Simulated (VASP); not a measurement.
Zn: single point with LDA

The system is Zn.

```
Zn
1.0
     2.49659    0.00000    0.00000
    -1.24829    2.16211    0.00000
     0.00000    0.00000    9.27557
Zn
4
Direct
  0.00000 0.00000 0.00000
  0.00000 0.00000 0.50000
  0.33333 0.66667 0.25000
  0.66667 0.33333 0.75000
```

```json
{"Program": "VASP 6.6.1", "Task": "single point", "Functional": "LDA", "Potentials or basis": "VASP PAW LDA potentials, release 64 (Zn)", "Cutoff": "520 eV", "k mesh": "16 × 16 × 4", "Occupations": "fermi-dirac, width 0.1 eV", "Spin": "no spin polarisation"}
```

- Pressure: 11.7 GPa
- Band gap on the k mesh: zero (bands 24 and 25 overlap by 4.40 eV)

Stress tensor (GPa, compression positive):
```
13.41  0.00  0.00
 0.00 13.41  0.00
 0.00  0.00  8.22
```

Levels at points of the mesh, in eV from the Fermi level:
| k point | band 22 | band 23 | band 24 | band 25 | band 26 | band 27 |
| --- | --- | --- | --- | --- | --- | --- |
| (0.00, 0.00, 0.00) | -7.50 | -7.50 | -4.67 | -2.91 | 5.23 | 5.23 |
| (0.50, 0.00, 0.00) | -2.75 | -2.48 | -1.96 | 0.32 | 0.43 | 3.65 |
| (0.00, 0.00, 0.50) | -7.54 | -6.98 | -6.98 | 0.40 | 0.40 | 10.75 |
| (0.50, 0.00, 0.50) | -3.20 | -2.19 | -2.19 | 0.95 | 0.95 | 2.43 |

It took 110 s on 1 thread of Intel(R) Xeon(R) Platinum 8259CL CPU @ 2.50GHz (Skylake/Cascade Lake), on a shared host, peak memory 0.22 GiB.

Caveat: the stress differs along the axes, from 8 to 13 GPa.
